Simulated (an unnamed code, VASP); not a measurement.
**Si: VASP beside the unnamed code**

```
CELL_PARAMETERS angstrom
1.91550 -5.35883 0.00000
1.91550 5.35883 0.00000
0.00000 0.00000 12.68626
ATOMIC_POSITIONS crystal
Si 0.75732 0.24268 0.94508
Si 0.24268 0.75732 0.05492
Si 0.75732 0.24268 0.55492
Si 0.24268 0.75732 0.44508
Si 0.42869 0.57131 0.15727
Si 0.57131 0.42869 0.84273
Si 0.42869 0.57131 0.34273
Si 0.57131 0.42869 0.65727
Si 0.97132 0.02868 0.90942
Si 0.02868 0.97132 0.09058
Si 0.97132 0.02868 0.59058
Si 0.02868 0.97132 0.40942
```

Alike in both runs: functional r2SCAN; k mesh 8 × 8 × 2; occupations gaussian, width 0.02 eV; no spin polarisation.

The unnamed code relaxed the structure, and its values are those at the end. VASP's run is a single point on that final structure, the one shown.

|  | VASP | unnamed code |
| --- | --- | --- |
| version | VASP 6.6.1 | unnamed code |
| potentials or method | VASP PAW PBE potentials, release 64 (Si) | scalar-relativistic, plane waves, PAW |
| plane-wave cutoff (eV) | 520 | 500 |
| valence electrons in the cell | 48 | 48 |

|  | VASP | unnamed code | unnamed code less VASP |
| --- | --- | --- | --- |
| gap on the k mesh at the Fermi level (eV) | 0.71 | 0.70 | -0.010 |
| least direct gap on the mesh (eV) | 0.78 | 0.78 | -0.009 |
| pressure (GPa) | -0.2 | 0.0 | +0.21 |
| rms of the force components (eV/Å) | 0.003 | 0.000 | -0.0028 |

VASP's potentials were made for PBE, not for r2SCAN.
